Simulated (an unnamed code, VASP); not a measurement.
## One calculation of WSe2, two programs

INCAR

```
SYSTEM = WSe2
PREC = Accurate
ENCUT = 520
EDIFF = 1E-6
ISMEAR = 0
SIGMA = 0.05
LREAL = .False.
LASPH = .True.
NELM = 60
ALGO = Normal
ISIF = 2
LWAVE = .False.
LCHARG = .False.
GGA = PS
NBANDS = 20
```

Contents of KPOINTS:

```
regular mesh
0
Gamma
  12 12 2
  0 0 0
```

Contents of POSCAR:

```
WSe2
1.0
    3.3179375931      0.0000000000      0.0000000000
   -1.6589687966      2.7441144228      0.0000000000
    0.0000000000      0.0000000000     16.6581424200
W Se
1 2
Direct
    0.0000000000      0.0000000000      0.0000000000
    0.3333333333      0.6666666667      0.0997865200
    0.3333333333      0.6666666667      0.9002134800
```

Input for the unnamed code:

```yaml
crystal:
  lattice:
    - [3.3179375931, 0.0, 0.0]
    - [-1.6589687966, 2.7441144228, 0.0]
    - [0.0, 0.0, 16.65814242]
  atoms:
    - { symbol: W, position: [0.0, 0.0, 0.0] }
    - { symbol: Se, position: [0.3333333333, 0.6666666667, 0.09978652] }
    - { symbol: Se, position: [0.3333333333, 0.6666666667, 0.90021348] }
basis:
  ecutwfc: 420
kpoints:
  mp_grid: { grid: [12, 12, 2] }
hamiltonian:
  xc: pbesol
scf:
  occupations: { method: gaussian, width: 0.05 }
output:
  forces: true
  stress: true
  eigenvalues: true
```

Change from the starting cell: strain -0.0450 x Voigt [0, 1, 0, 0, 0, 0], atoms carried along.

Alike in both runs: task single point; functional PBEsol; k mesh 12 × 12 × 2; occupations gaussian, width 0.05 eV; no spin polarisation.

|  | VASP | unnamed code |
| --- | --- | --- |
| version | VASP 6.6.1 | unnamed code |
| potentials or method | VASP PAW PBE potentials, release 64 (W_sv, Se) | scalar-relativistic, plane waves, PAW |
| plane-wave cutoff (eV) | 520 | 420 |
| valence electrons in the cell | 26 | 46 |

The unnamed code gave:

- gap on the k mesh at the Fermi level (eV): 1.71
- least direct gap on the mesh (eV): 1.75
- rms of the force components (eV/Å): 0.252

Which values does VASP return?

gap on the k mesh at the Fermi level (eV): 1.71; least direct gap on the mesh (eV): 1.75; rms of the force components (eV/Å): 0.278.

VASP's potentials were made for PBE, not for PBEsol. Atom by atom the forces differ by 0.032 eV/Å (rms over components). With one functional, cell and mesh, what is left measures potentials, basis and numerics. VASP's potentials hold 26 valence electrons a cell and the unnamed code's 46, so a difference there can come from the potentials and not from the codes.

Neither program's run includes spin-orbit coupling.

Run times:

|  | unnamed code | VASP |
| --- | --- | --- |
| wall time | 51 s | not given |
| run on | 1 thread | 1 core |
| processor | Intel Xeon at 2.5 GHz (Skylake/Cascade Lake) | AMD EPYC 9R45 (Zen 5) |
| launch command | `dft run input.yaml --threads 1 --pin off --max-ram 2560MiB --backend cpu --events-out ev --progress --plain --runs-dir out` | `mpirun -np 1 vasp_std > vasp.out` |

Each run was timed once on a shared host, so it is rough. A time includes anything else that the run computed. The unnamed code was a development build.
